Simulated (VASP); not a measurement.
Runs of VASP 6.6.1 on Ru. The structure is that of space group P6_3/mmc (No. 194), or close to it. The cells are those of the table. 

```tsv
cell	gap on the mesh (eV)	pressure (GPa)
a = 2.705, b = 2.705, c = 4.260 Å, angles 90.0, 90.0, 120.0°, 2 atoms	none	1.5
a = 2.694, b = 2.694, c = 4.245 Å, angles 90.0, 90.0, 120.0°, 2 atoms	none	5.6
a = 2.689, b = 2.689, c = 4.238 Å, angles 90.0, 90.0, 120.0°, 2 atoms	none	7.7
a = 2.684, b = 2.684, c = 4.231 Å, angles 90.0, 90.0, 120.0°, 2 atoms	none	(b)
a = 2.699, b = 2.699, c = 4.253 Å, angles 90.0, 90.0, 120.0°, 2 atoms	none	(a)
```

Alike in all rows: task single point; level r2SCAN; potentials or basis VASP PAW PBE potentials, release 64 (Ru_pv); no spin polarisation; k mesh 16 × 16 × 9; cutoff (eV) 520; smearing fermi-dirac 0.1 eV.

Problem. Estimate the missing entries.

Solution. (a) 3.6; (b) 9.7.

Caveats: the PAW data sets were made with another functional, which shifts forces and pressure a little; the cell stands under pressure (at least some runs).

A k mesh can miss the band edges, and the runs leave out spin-orbit coupling on Ru.

A gap of «none» marks levels without a gap at the run's occupations.

Timing: 5 timed runs behind this (r2SCAN single point; inputs of 2 atoms) took 3.6 to 5.2 min of wall time each (median 4.1 min), on one MPI rank of Intel Xeon Platinum 8259CL (Skylake/Cascade Lake). Launch command: `mpirun -np 1 vasp_std > vasp.out`. The hosts were shared, so the times are rough.
